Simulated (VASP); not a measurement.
# NbN (I4/mmm) in VASP: notebook

Runs on NbN. Level: LDA. Tasks: single point.

Program: VASP 6.6.1. These are calculated values, not measurements. Logs are shortened: lines on timing, memory, paths and dates and some standing lists are left out, and cuts for length are marked.

## Step 1: The cell of the first run

The structure is tetragonal, space group I4/mmm (No. 139). The conventional cell has a = 3.103 Å, b = 3.103 Å, c = 4.521 Å, α = 90.00°, β = 90.00°, γ = 90.00°. Nb (site symmetry 4/mmm) has 6 N at 2.19 to 2.26 Å within 2.9 Å. N (site symmetry 4/mmm) has 6 Nb at 2.19 to 2.26 Å within 2.9 Å.

## Step 2: Single point, LDA (zz strain of +3 %)

File INCAR:

```
SYSTEM = NbN
PREC     = Accurate       ! precision mode
ENCUT    = 600            ! plane-wave cutoff, eV
EDIFF    = 1E-6           ! SCF threshold, eV
ISMEAR   = -1             ! smearing method
SIGMA    = 0.08           ! smearing width, eV
LREAL    = .False.        ! projectors in reciprocal space
LASPH    = .True.         ! aspherical terms in the spheres
NELM     = 120            ! most SCF steps
ALGO     = Normal         ! electronic algorithm
ISIF     = 2              ! what is computed and relaxed
LWAVE    = .False.        ! write WAVECAR
LCHARG   = .False.        ! write CHGCAR
GGA      = CA             ! functional
NBANDS   = 16             ! bands
GGA_COMPAT= .False.
```

File KPOINTS:

```
regular mesh
0
Gamma
  13 13 13
  0 0 0
```

File POSCAR:

```
NbN
1.0
    0.0000000000      2.1945000000      2.2603350000
    2.1945000000      0.0000000000      2.2603350000
    2.1945000000      2.1945000000      0.0000000000
Nb N
1 1
Direct
    0.5000000000      0.5000000000      0.5000000000
    0.0000000000      0.0000000000      0.0000000000
```

Potentials or basis: VASP PAW LDA potentials, release 64 (Nb_sv, N).

The run is started by

```console
$ cat potpaw_LDA.64/Nb_sv/POTCAR potpaw_LDA.64/N/POTCAR > POTCAR
$ mpirun -np 1 vasp_std > vasp.out
```

OUTCAR:

```text
SYSTEM = NbN
   PREC = Accurate
   ENCUT = 600
   EDIFF = 1E-6
   ISMEAR = -1
   LREAL = .False.
   LASPH = .True.
   NELM = 120
   ISIF = 2
   GGA = CA

 ion  position               nearest neighbor table
   1  0.500  0.500  0.500-   2 2.19   2 2.19   2 2.19   2 2.19   2 2.26   2 2.26
   2  0.000  0.000  0.000-   1 2.19   1 2.19   1 2.19   1 2.19   1 2.26   1 2.26

  LATTYP: Found a body centered tetragonal cell.
 ALAT       =     3.1034916626
 C/A-ratio  =     1.4566399692

  Lattice vectors:

 A1 = (  -2.1945000000,   0.0000000000,   2.2603350000)
 A2 = (   2.1945000000,   0.0000000000,   2.2603350000)
 A3 = (   0.0000000000,   2.1945000000,  -2.2603350000)

Analysis of symmetry for initial positions (statically):
=====================================================================
 Subroutine PRICEL returns:
 Original cell was already a primitive cell.

 Routine SETGRP: Setting up the symmetry group for a
 body centered tetragonal supercell.

 Subroutine GETGRP returns: Found 16 space group operations
 (whereof 16 operations were pure point group operations)
 out of a pool of 16 trial point group operations.

The static configuration has the point symmetry D_4h.

Analysis of symmetry for dynamics (positions and initial velocities):
=====================================================================
 Subroutine PRICEL returns:
 Original cell was already a primitive cell.

 Routine SETGRP: Setting up the symmetry group for a
 body centered tetragonal supercell.

 Subroutine GETGRP returns: Found 16 space group operations
 (whereof 16 operations were pure point group operations)
 out of a pool of 16 trial point group operations.

The dynamic configuration has the point symmetry D_4h.

 Subroutine INISYM returns: Found 16 space group operations
 (whereof 16 operations are pure point group operations),
 and found     1 'primitive' translations

----------------------------------------------------------------------------------------

                                     Primitive cell

  volume of cell :      21.7708

  direct lattice vectors                    reciprocal lattice vectors
     0.000000000  2.194500000  2.260335000    -0.227842333  0.227842333  0.221206149
     2.194500000  0.000000000  2.260335000     0.227842333 -0.227842333  0.221206149
     2.194500000  2.194500000  0.000000000     0.227842333  0.227842333 -0.221206149

  length of vectors
     3.150388002  3.150388002  3.103491663     0.390840655  0.390840655  0.390840655

  position of ions in fractional coordinates (direct lattice)
[... 79 lines left out ...]
   EDIFF  = 0.1E-05   stopping-criterion for ELM
   LREAL  =      F    real-space projection
   EDIFFG = 0.1E-04   stopping-criterion for IOM
   NSW    =      0    number of steps for IOM
   IBRION =     -1    ionic relax: 0-MD 1-quasi-New 2-CG
   NFREE  =      0    steps in history (QN), initial steepest desc. (CG)
   ISIF   =      2    stress and relaxation
   ISYM   =      2    0-nonsym 1-usesym 2-fastsym
   POTIM  = 0.5000    time-step for ionic-motion
   TEBEG  =    0.0;   TEEND  =   0.0 temperature during run
   PSTRESS=    0.0 pullay stress
   NELECT =      18.0000    total number of electrons
   NUPDOWN=      -1.0000    fix difference up-down
   EMIN   =  10.00;   EMAX   =-10.00  energy-range for DOS
   EFERMI =   0.00;   METHOD = LEGACY
   ISMEAR =    -1;   SIGMA  =   0.08  broadening in eV -4-tet -1-fermi 0-gaus
   EFERMI_NEDOS =   21; number of points for ismear=-14 and -15
   IALGO  =     38    algorithm
   IMIX   =      4    mixing-type and parameters
     AMIX     =   0.40;   BMIX     =  1.00
     AMIX_MAG =   1.60;   BMIX_MAG =  1.00
  volume/ion in A,a.u.               =      10.89        73.46
  Fermi-wavevector in a.u.,A,eV,Ry     =   1.536530  2.903620 32.122322  2.360924
  Thomas-Fermi vector in A             =   2.643166
   LORBIT       =      0    0 simple, 1 ext, 2 COOP (PROOUT), +10 PAW based schemes
   GGA     = CA    functional components
   LHFCALC =     F    Hartree Fock is set to
   AEXX    =    0.0000 exact exchange contribution
   IVDW    =     0    specifies the selected vdW correction
   LEPSILON=     F    determine dielectric tensor
   LRPA    =     F    only Hartree local field effects (RPA)
 non-spin polarized calculation
  energy-cutoff  :      600.00
  volume of cell :       21.77
 maximum number of plane-waves:       737
 NGX is ok and might be reduce to    28
   NGX = 13   NGY = 13   NGZ = 13

 number of electron      18.0000001 magnetization

 Free energy of the ion-electron system (eV)
  ---------------------------------------------------
  ext. energy  EPLUGINS =         0.00000000
  ---------------------------------------------------
  free energy    TOTEN  =       -22.77918969 eV

  energy without entropy =      -22.75849463  energy(sigma->0) =      -22.76884216

 E-fermi :  13.3551     XC(G=0): -13.4902

 val. band max:       13.3519470394   @ k =  -0.2308   0.1538   0.0000
 cond. band min:      13.3562371657   @ k =   0.3077   0.1538   0.0769
 fundamental gap:      0.0042901263
 Fermi energy:        13.3551066825

 k-point     1 :       0.0000    0.0000    0.0000
  band No.  band energies     occupation
      1     -42.7234      2.00000
      2     -18.5693      2.00000
      3     -18.5650      2.00000
      4     -18.5650      2.00000
      5      -3.8686      2.00000
      6      10.0340      2.00000
[... 433 lines left out ...]
      3     -18.7749      2.00000
      4     -18.6855      2.00000
      5      -1.9416      2.00000
      6       5.2801      2.00000
[... 8 lines left out ...]
     15      24.9878      0.00000
     16      26.8191      0.00000

 [... further k-points ...]

------------------------ aborting loop because EDIFF is reached ----------------------------------------

  FORCE on cell =-STRESS in cart. coord.  units (eV):
  Direction    XX          YY          ZZ          XY          YZ          ZX
  --------------------------------------------------------------------------------------
  -------------------------------------------------------------------------------------
  Total       -1.5143562     -1.5143562     -3.4015601      0.0000000      0.0000000      0.0000000
  in kB     -111.4460416   -111.4460416   -250.3310716      0.0000000      0.0000000      0.0000000
  external PRESSURE =    -157.7410516 kB  Pullay stress =       0.0000000 kB

 VOLUME and BASIS-vectors are now :
 -----------------------------------------------------------------------------
  energy-cutoff  :      600.00
  volume of cell :       21.77
      direct lattice vectors                 reciprocal lattice vectors
     0.000000000  2.194500000  2.260335000    -0.227842333  0.227842333  0.221206149
     2.194500000  0.000000000  2.260335000     0.227842333 -0.227842333  0.221206149
     2.194500000  2.194500000  0.000000000     0.227842333  0.227842333 -0.221206149

 POSITION                                       TOTAL-FORCE (eV/Angst)
 -----------------------------------------------------------------------------------
      2.19450      2.19450      2.26033        -0.000000     -0.000000     -0.000000
      0.00000      0.00000      0.00000         0.000000      0.000000      0.000000
 -----------------------------------------------------------------------------------
    total drift:                                0.000000      0.000000      0.000000

  FREE ENERGIE OF THE ION-ELECTRON SYSTEM (eV)
  ---------------------------------------------------
  free  energy   TOTEN  =       -22.7791896941 eV

  energy  without entropy=      -22.7584946322  energy(sigma->0) =      -22.76884216
```

It took 2.9 min on 1 thread of Intel Xeon 8259CL, shared host; peak memory 0.21 GiB.

Results:

```
Free energy            : -22.7792 eV
Pressure               : -15.8 GPa
Band gap on the k mesh : zero (bands 9 and 10 overlap by 3.12 eV)
```

Levels at points of the mesh, in eV from the Fermi level:
| k point | band 6 | band 7 | band 8 | band 9 | band 10 | band 11 | band 12 | band 13 |
| --- | --- | --- | --- | --- | --- | --- | --- | --- |
| (0.00, 0.00, 0.00) | -3.32 | -3.20 | -3.20 | -2.17 | -1.84 | -1.84 | -0.42 | -0.01 |

Caveat: the cell differs from its parent crystal (zz strain of +3 %); the cell stands under tension.

## Step 3: Single point, LDA (equal xx and yy strain of +2 %)

File INCAR:

```
SYSTEM = NbN
ALGO = Normal
EDIFF = 1E-6
ENCUT = 600
GGA = CA
GGA_COMPAT = .FALSE.
ISIF = 2
ISMEAR = -1
LASPH = .TRUE.
LCHARG = .FALSE.
LREAL = .FALSE.
LWAVE = .FALSE.
NBANDS = 16
NELM = 120
PREC = Accurate
SIGMA = 0.08
```

File KPOINTS:

```
k-points
0
G
  13 13 13
  0 0 0
```

File POSCAR:

```
NbN
1.0
    0.0000000000      2.2383900000      2.1945000000
    2.2383900000      0.0000000000      2.1945000000
    2.2383900000      2.2383900000      0.0000000000
Nb N
1 1
Direct
    0.5000000000      0.5000000000      0.5000000000
    0.0000000000      0.0000000000      0.0000000000
```

Potentials or basis: VASP PAW LDA potentials, release 64 (Nb_sv, N).

The run is started by

```console
$ cat potpaw_LDA.64/Nb_sv/POTCAR potpaw_LDA.64/N/POTCAR > POTCAR
$ mpirun -np 1 vasp_std > vasp.out
```

It took 2.8 min on 1 thread of Intel Xeon 8259CL, shared host; peak memory 0.21 GiB.

It converged, with:

* Free energy: -22.7656 eV
* Pressure: -18.8 GPa
* Band gap on the k mesh: zero (bands 9 and 10 overlap by 3.27 eV)

Stress tensor (GPa, compression positive):
```
-22.17   0.00   0.00
  0.00 -22.17   0.00
  0.00   0.00 -12.20
```

Levels at points of the mesh, in eV from the Fermi level:
```
           k point  band 5  band 6  band 7  band 8  band 9  band 10  band 11  band 12  band 13  band 14
(0.00, 0.00, 0.00)  -17.16   -3.25   -3.25   -3.16   -2.01    -2.01    -1.80    -0.30    -0.11     3.06
```

Caveat: the cell differs from its parent crystal (equal xx and yy strain of +2 %); the cell stands under tension.
